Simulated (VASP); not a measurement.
The system is SiB6.

```
Si B
1.0
     4.59638    0.00000    0.00000
     0.00000    4.59638    0.00000
     0.00000    0.00000    2.83118
Si B
1 6
Cartesian
  2.2982 2.2982 2.1184
  2.2982 0.0000 1.3154
  0.0000 2.2982 1.3154
  3.3153 3.3153 2.7651
  1.2811 1.2811 2.7651
  1.2811 3.3153 2.7651
  3.3153 1.2811 2.7651
```

The cell was generated, and may not be a known phase.

| Quantity | Value |
| --- | --- |
| Program | VASP 6.6.1 |
| Task | relaxation of cell and atoms |
| Functional | PBE |
| Potentials or basis | VASP PAW PBE potentials, release 64 (Si, B) |
| Cutoff | 500 eV |
| k mesh | 4 × 4 × 6 |
| Occupations | gaussian, width 0.2 eV |
| Spin | no spin polarisation |

At the start: pressure 46.5 GPa; volume 8.54 Å³/atom.

Question: How do energy, volume and symmetry change on relaxing?

Answer: Over 25 steps the energy falls by 2123.6 meV/atom and the volume is 8.79 Å³/atom (+2.9 %); space group P4mm (No. 99, to 0.1 Å) before and after.

The path:
| step | energy change (eV) | largest force (eV/Å) | pressure (GPa) | volume (Å³) |
| --- | --- | --- | --- | --- |
| 1 | 0.0000 | 21.3293 | 46.48 | 59.81 |
| 2 | -6.7501 | 1.3683 | -35.15 | 83.80 |
| 3 | -6.8706 | 1.3692 | -35.57 | 82.46 |
| 4 | -6.9816 | 1.3587 | -35.94 | 81.23 |
| 5 | -8.4499 | 1.1443 | -33.88 | 70.00 |
| 6 | -8.2648 | 3.7605 | -17.59 | 64.78 |
| 7 | -8.6542 | 1.1205 | -30.90 | 68.27 |
| 8 | -8.6786 | 1.5159 | -27.48 | 67.02 |
| 9 | -11.4750 | 1.9213 | -12.85 | 55.04 |
| 10 | -12.2452 | 1.8423 | 15.59 | 47.85 |
| 11 | -12.5561 | 1.4236 | 26.41 | 47.53 |
| 12 | -12.7268 | 0.8378 | 19.77 | 47.67 |
| 13 | -13.0021 | 0.9908 | -5.17 | 53.12 |
| 14 | -13.0093 | 0.8771 | -2.20 | 52.28 |
| 15 | -13.2251 | 1.2970 | -2.13 | 53.05 |
| 16 | -14.0247 | 1.4262 | -0.21 | 55.29 |
| 17 | -14.5966 | 1.1848 | 13.36 | 59.34 |
| 18 | -14.7222 | 0.9486 | 7.99 | 58.18 |
| 19 | -14.8038 | 0.5825 | 5.16 | 59.95 |
| 20 | -14.8287 | 0.5091 | 1.92 | 62.83 |
| 21 | -14.8306 | 0.5015 | 2.33 | 62.39 |
| 22 | -14.8477 | 0.2901 | 0.40 | 62.54 |
| 23 | -14.8532 | 0.0819 | -1.53 | 62.69 |
| 24 | -14.8584 | 0.0693 | -1.21 | 62.38 |
| 25 | -14.8652 | 0.0580 | -0.27 | 61.53 |

Final structure:
```
CELL_PARAMETERS angstrom
4.09458 0.00000 0.00000
0.00000 4.09458 0.00000
0.00000 0.00000 3.66991
ATOMIC_POSITIONS crystal
Si 0.50000 0.50000 0.67356
B 0.50000 0.00000 0.31013
B 0.00000 0.50000 0.31013
B 0.78867 0.78867 0.07256
B 0.21133 0.21133 0.07256
B 0.21133 0.78867 0.07256
B 0.78867 0.21133 0.07256
```

Caveat: the k points lie up to 0.38 Å⁻¹ apart in the final cell, too coarse for converged energies and pressures of a metal; a cell axis changed by over 15 % at a fixed basis, so the end point is rough; the relaxation stopped at a loose force limit of 0.08 eV/Å, so its end isn't a converged minimum.

Timing: the PBE cell relaxation behind this (7 atoms in its input) needed 4.2 min of wall time on one MPI rank of Intel Xeon 8481C. Launch command: `mpirun -np 1 vasp_std > vasp.out`. The host was shared, so the time is rough.
